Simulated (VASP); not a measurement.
# VAgC4N4 (P-43m) in VASP: single point with PBE

Aim: the single point of VAgC4N4 with PBE.

Everything below comes from runs of VASP 6.6.1. Logs are shortened: lines on timing, memory, paths and dates and some standing lists are left out, and cuts for length are marked.

### Step 1. The cell of the first run

The structure is cubic, space group P-43m (No. 215). Conventional cell: a = 6.257 Å, b = 6.257 Å, c = 6.257 Å, α = 90.00°, β = 90.00°, γ = 90.00°. V (site symmetry -43m) has 4 C at 2.02 Å within 2.7 Å. Ag (site symmetry -43m) has 4 N at 2.23 Å within 2.9 Å. C (site symmetry 3m) has 1 N at 1.17 Å within 1.6 Å. N (site symmetry 3m) has 1 C at 1.17 Å within 1.6 Å.

### Step 2. Single point, PBE, collinear spin, ferromagnetic start

File INCAR:

```
ALGO = Normal ; EDIFF = 1E-6
ENCUT = 520 ; GGA = PE
ISIF = 2 ; ISMEAR = 0
ISPIN = 2 ; LASPH = T
LCHARG = T ; LELF = T
LMAXMIX = 4 ; LORBIT = 11
LREAL = F ; LVHAR = T
LWAVE = F ; MAGMOM = 1.49 0 0 0 0 0 0 0 0 0
NBANDS = 45 ; NELM = 150
PREC = Accurate ; SIGMA = 0.02
```

File KPOINTS:

```
k-points
0
Gamma
  6 6 6
```

File POSCAR:

```
VAgC4N4
1.0
    6.2570206906      0.0000000000      0.0000000000
    0.0000000000      6.2570206906      0.0000000000
    0.0000000000      0.0000000000      6.2570206906
V Ag C N
1 1 4 4
Direct
    0.0000000000      0.0000000000      0.0000000000
    0.5000000000      0.5000000000      0.5000000000
    0.1865227794      0.1865227794      0.1865227794
    0.1865227794      0.8134772206      0.8134772206
    0.8134772206      0.1865227794      0.8134772206
    0.8134772206      0.8134772206      0.1865227794
    0.2944360614      0.2944360614      0.2944360614
    0.2944360614      0.7055639386      0.7055639386
    0.7055639386      0.2944360614      0.7055639386
    0.7055639386      0.7055639386      0.2944360614
```

Potentials or basis: VASP PAW PBE potentials, release 64 (V_sv, Ag, C, N).

On the command line:

```
> cat potpaw_PBE.64/V_sv/POTCAR potpaw_PBE.64/Ag/POTCAR potpaw_PBE.64/C/POTCAR potpaw_PBE.64/N/POTCAR > POTCAR
> mpirun -np 1 vasp_std > vasp.out
```

OUTCAR:

```text
EDIFF = 1E-6
   ENCUT = 520
   GGA = PE
   ISIF = 2
   ISMEAR = 0
   ISPIN = 2
   LASPH = T
   LORBIT = 11
   LREAL = F
   NELM = 150
   PREC = Accurate

 ion  position               nearest neighbor table
   1  0.000  0.000  0.000-   3 2.02   4 2.02   5 2.02   6 2.02
   2  0.500  0.500  0.500-   7 2.23   8 2.23   9 2.23  10 2.23
   3  0.187  0.187  0.187-   7 1.17   1 2.02
   4  0.187  0.813  0.813-   8 1.17   1 2.02
   5  0.813  0.187  0.813-   9 1.17   1 2.02
   6  0.813  0.813  0.187-  10 1.17   1 2.02
   7  0.294  0.294  0.294-   3 1.17   2 2.23
   8  0.294  0.706  0.706-   4 1.17   2 2.23
   9  0.706  0.294  0.706-   5 1.17   2 2.23
  10  0.706  0.706  0.294-   6 1.17   2 2.23

  LATTYP: Found a simple cubic cell.
 ALAT       =     6.2570206906

  Lattice vectors:

 A1 = (   6.2570206906,   0.0000000000,   0.0000000000)
 A2 = (   0.0000000000,   6.2570206906,   0.0000000000)
 A3 = (   0.0000000000,   0.0000000000,   6.2570206906)

Analysis of symmetry for initial positions (statically):
=====================================================================
 Subroutine PRICEL returns:
 Original cell was already a primitive cell.

 Routine SETGRP: Setting up the symmetry group for a
 simple cubic supercell.

 Subroutine GETGRP returns: Found 24 space group operations
 (whereof 24 operations were pure point group operations)
 out of a pool of 48 trial point group operations.

The static configuration has the point symmetry T_d .

Analysis of symmetry for dynamics (positions and initial velocities):
=====================================================================
 Subroutine PRICEL returns:
 Original cell was already a primitive cell.

 Routine SETGRP: Setting up the symmetry group for a
 simple cubic supercell.

 Subroutine GETGRP returns: Found 24 space group operations
 (whereof 24 operations were pure point group operations)
 out of a pool of 48 trial point group operations.

The dynamic configuration has the point symmetry T_d .

Analysis of structural, dynamic, and magnetic symmetry:
=====================================================================
 Subroutine PRICEL returns:
 Original cell was already a primitive cell.

 Routine SETGRP: Setting up the symmetry group for a
 simple cubic supercell.

 Subroutine GETGRP returns: Found 24 space group operations
 (whereof 24 operations were pure point group operations)
 out of a pool of 48 trial point group operations.

The overall configuration has the point symmetry T_d .

 Subroutine INISYM returns: Found 24 space group operations
 (whereof 24 operations are pure point group operations),
 and found     1 'primitive' translations

----------------------------------------------------------------------------------------

                                     Primitive cell

  volume of cell :     244.9643

  direct lattice vectors                    reciprocal lattice vectors
     6.257020691  0.000000000  0.000000000     0.159820472  0.000000000  0.000000000
     0.000000000  6.257020691  0.000000000     0.000000000  0.159820472  0.000000000
     0.000000000  0.000000000  6.257020691     0.000000000  0.000000000  0.159820472

  length of vectors
     6.257020691  6.257020691  6.257020691     0.159820472  0.159820472  0.159820472

  position of ions in fractional coordinates (direct lattice)
     0.000000000  0.000000000  0.000000000
     0.500000000  0.500000000  0.500000000
     0.186522779  0.186522779  0.186522779
     0.186522779  0.813477221  0.813477221
     0.813477221  0.186522779  0.813477221
     0.813477221  0.813477221  0.186522779
     0.294436061  0.294436061  0.294436061
     0.294436061  0.705563939  0.705563939
     0.705563939  0.294436061  0.705563939
     0.705563939  0.705563939  0.294436061

  ion indices of the primitive-cell ions
   primitive index   ion index
                 1           1
                 2           2
                 3           3
                 4           4
                 5           5
                 6           6
                 7           7
                 8           8
[... 59 lines left out ...]
 SYSTEM =  unknown system
   PREC   = accura    normal or accurate (medium, high low for compatibility)
   ISTART =      0    job   : 0-new  1-cont  2-samecut
   ICHARG =      2    charge: 1-file 2-atom 10-const
   ISPIN  =      2    spin polarized calculation?
   LNONCOLLINEAR =      F non collinear calculations
   LSORBIT =      F    spin-orbit coupling
   LASPH  =      T    aspherical Exc in radial PAW
   ENCUT  =  520.0 eV  38.22 Ry    6.18 a.u.  11.63 11.63 11.63*2*pi/ulx,y,z
   NELM   =    150;   NELMIN=  2; NELMDL= -5     # of ELM steps
   EDIFF  = 0.1E-05   stopping-criterion for ELM
   LREAL  =      F    real-space projection
   EDIFFG = 0.1E-04   stopping-criterion for IOM
   NSW    =      0    number of steps for IOM
   IBRION =     -1    ionic relax: 0-MD 1-quasi-New 2-CG
   NFREE  =      0    steps in history (QN), initial steepest desc. (CG)
   ISIF   =      2    stress and relaxation
   ISYM   =      2    0-nonsym 1-usesym 2-fastsym
   POTIM  = 0.5000    time-step for ionic-motion
   TEBEG  =    0.0;   TEEND  =   0.0 temperature during run
   PSTRESS=    0.0 pullay stress
   NELECT =      60.0000    total number of electrons
   NUPDOWN=      -1.0000    fix difference up-down
   EMIN   =  10.00;   EMAX   =-10.00  energy-range for DOS
   EFERMI =   0.00;   METHOD = LEGACY
   ISMEAR =     0;   SIGMA  =   0.02  broadening in eV -4-tet -1-fermi 0-gaus
   EFERMI_NEDOS =   21; number of points for ismear=-14 and -15
   IALGO  =     38    algorithm
   IMIX   =      4    mixing-type and parameters
     AMIX     =   0.40;   BMIX     =  1.00
     AMIX_MAG =   1.60;   BMIX_MAG =  1.00
  volume/ion in A,a.u.               =      24.50       165.31
  Fermi-wavevector in a.u.,A,eV,Ry     =   1.024293  1.935634 14.274916  1.049177
  Thomas-Fermi vector in A             =   2.158073
   LORBIT       =     11    0 simple, 1 ext, 2 COOP (PROOUT), +10 PAW based schemes
   GGA     = PE    functional components
   LHFCALC =     F    Hartree Fock is set to
   AEXX    =    0.0000 exact exchange contribution
   IVDW    =     0    specifies the selected vdW correction
   LEPSILON=     F    determine dielectric tensor
   LRPA    =     F    only Hartree local field effects (RPA)
 spin polarized calculation
 Gauss-broadening in eV      SIGMA  =   0.02
  energy-cutoff  :      520.00
  volume of cell :      244.96
 maximum number of plane-waves:      6704
 NGX is ok and might be reduce to    48

 number of electron      60.0000025 magnetization       1.9999543

 Free energy of the ion-electron system (eV)
  ---------------------------------------------------
  ext. energy  EPLUGINS =         0.00000000
  ---------------------------------------------------
  free energy    TOTEN  =       -76.92013877 eV

  energy without entropy =      -76.92013877  energy(sigma->0) =      -76.92013877

 E-fermi :  -1.8336     XC(G=0):  -6.6069

 val. band max:       -1.9667946866   @ k =   0.5000   0.5000   0.0000
 cond. band min:      -0.6083293085   @ k =   0.0000   0.0000   0.0000
 fundamental gap:      1.3584653781
 Fermi energy:        -1.8335736088

 spin component 1

 k-point     1 :       0.0000    0.0000    0.0000
  band No.  band energies     occupation
      1     -66.6490      1.00000
      2     -40.5007      1.00000
      3     -40.5006      1.00000
      4     -40.5005      1.00000
      5     -18.9099      1.00000
      6     -18.8542      1.00000
[... 889 lines left out ...]
     41       3.8721      0.00000
     42       3.8721      0.00000
 Fermi energy:        -1.8335736088

 spin component 2

 k-point     1 :       0.0000    0.0000    0.0000
  band No.  band energies     occupation
      1     -64.9989      1.00000
      2     -38.8689      1.00000
      3     -38.8689      1.00000
      4     -38.8689      1.00000
      5     -18.8589      1.00000
      6     -18.8034      1.00000
[... 889 lines left out ...]
     41       4.3888      0.00000
     42       4.3888      0.00000
 [bands above 42 left out]

------------------------ aborting loop because EDIFF is reached ----------------------------------------

  FORCE on cell =-STRESS in cart. coord.  units (eV):
  Direction    XX          YY          ZZ          XY          YZ          ZX
  --------------------------------------------------------------------------------------
  -------------------------------------------------------------------------------------
  Total        0.5533801      0.5533801      0.5533801     -0.0000000     -0.0000000     -0.0000000
  in kB        3.6193561      3.6193561      3.6193561     -0.0000000     -0.0000000     -0.0000000
  external PRESSURE =       3.6193561 kB  Pullay stress =       0.0000000 kB

 VOLUME and BASIS-vectors are now :
 -----------------------------------------------------------------------------
  energy-cutoff  :      520.00
  volume of cell :      244.96
      direct lattice vectors                 reciprocal lattice vectors
     6.257020691  0.000000000  0.000000000     0.159820472  0.000000000  0.000000000
     0.000000000  6.257020691  0.000000000     0.000000000  0.159820472  0.000000000
     0.000000000  0.000000000  6.257020691     0.000000000  0.000000000  0.159820472

 POSITION                                       TOTAL-FORCE (eV/Angst)
 -----------------------------------------------------------------------------------
      0.00000      0.00000      0.00000        -0.000000      0.000000     -0.000000
      3.12851      3.12851      3.12851        -0.000000      0.000000     -0.000000
      1.16708      1.16708      1.16708        -0.210395     -0.210395     -0.210395
      1.16708      5.08994      5.08994        -0.210395      0.210395      0.210395
      5.08994      1.16708      5.08994         0.210395     -0.210395      0.210395
      5.08994      5.08994      1.16708         0.210395      0.210395     -0.210395
      1.84229      1.84229      1.84229         0.224327      0.224327      0.224327
      1.84229      4.41473      4.41473         0.224327     -0.224327     -0.224327
      4.41473      1.84229      4.41473        -0.224327      0.224327     -0.224327
      4.41473      4.41473      1.84229        -0.224327     -0.224327      0.224327
 -----------------------------------------------------------------------------------
    total drift:                               -0.000000     -0.000000     -0.000000

  FREE ENERGIE OF THE ION-ELECTRON SYSTEM (eV)
  ---------------------------------------------------
  free  energy   TOTEN  =       -76.9201387743 eV

  energy  without entropy=      -76.9201387743  energy(sigma->0) =      -76.92013877

 total charge

# of ion       s       p       d       tot
------------------------------------------
    1        2.299   6.212   2.998  11.509
    2        0.241   0.277   9.237   9.755
    3        0.961   1.670   0.000   2.632
    4        0.961   1.670   0.000   2.632
    5        0.961   1.670   0.000   2.632
    6        0.961   1.670   0.000   2.632
    7        1.316   2.513   0.000   3.829
    8        1.316   2.513   0.000   3.829
    9        1.316   2.513   0.000   3.829
   10        1.316   2.513   0.000   3.829
--------------------------------------------------
tot         11.648  23.221  12.235  47.104

 magnetization (x)

# of ion       s       p       d       tot
------------------------------------------
    1        0.018   0.008   1.658   1.683
    2       -0.002  -0.003   0.016   0.011
    3       -0.009  -0.031   0.000  -0.040
    4       -0.009  -0.031   0.000  -0.040
    5       -0.009  -0.031   0.000  -0.040
    6       -0.009  -0.031   0.000  -0.040
    7        0.002   0.054   0.000   0.056
    8        0.002   0.054   0.000   0.056
    9        0.002   0.054   0.000   0.056
   10        0.002   0.054   0.000   0.056
--------------------------------------------------
tot         -0.012   0.099   1.673   1.760
```

Run time: 16 min. Hardware: 1 thread of Intel Xeon 8481C, shared host; peak memory 0.63 GiB.

What came out:

```yaml
Free_energy: -76.9201 eV
Pressure: 0.4 GPa
Largest_force: 0.389 eV/Å
Band_gap_on_the_k_mesh: 1.36 eV (least direct gap 1.42 eV)
Net_moment: 2.00 μB per cell
Site_moments: V +1.68; Ag +0.01; C -0.04; N +0.06 μB
Valence_electrons_inside_the_program's_atomic_spheres: V 11.51; Ag 9.76; C 2.63; N 3.83
```

Forces in eV/Å, atoms in the order of the input:
```
V    0.000  0.000  0.000
Ag   0.000  0.000  0.000
C   -0.210 -0.210 -0.210
C   -0.210  0.210  0.210
C    0.210 -0.210  0.210
C    0.210  0.210 -0.210
N    0.224  0.224  0.224
N    0.224 -0.224 -0.224
N   -0.224  0.224 -0.224
N   -0.224 -0.224  0.224
```

Levels at points of the mesh, in eV from the valence-band top:
Spin up:
```csv
k point,band 28,band 29,band 30,band 31,band 32,band 33,band 34,band 35
"(0.00, 0.00, 0.00)",-0.50,-0.50,-0.06,-0.06,1.36,1.36,1.36,5.38
"(0.50, 0.00, 0.00)",-0.53,-0.53,-0.16,-0.01,1.47,1.56,1.56,5.22
"(0.50, 0.50, 0.00)",-0.51,-0.51,-0.17,0.00,1.53,1.55,1.55,5.39
"(0.50, 0.50, 0.50)",-0.47,-0.47,-0.05,-0.05,1.45,1.45,1.45,5.59
```
Spin down:
```tsv
k point	band 25	band 26	band 27	band 28	band 29	band 30	band 31	band 32	band 33	band 34
(0.00, 0.00, 0.00)	-1.42	-1.42	-0.48	-0.48	-0.48	1.75	1.75	1.94	1.94	1.94
(0.50, 0.00, 0.00)	-1.39	-1.28	-0.52	-0.49	-0.49	1.69	1.71	2.06	2.14	2.14
(0.50, 0.50, 0.00)	-1.37	-1.27	-0.51	-0.46	-0.46	1.69	1.70	2.14	2.14	2.15
(0.50, 0.50, 0.50)	-1.39	-1.39	-0.45	-0.45	-0.45	1.74	1.74	2.07	2.07	2.07
```
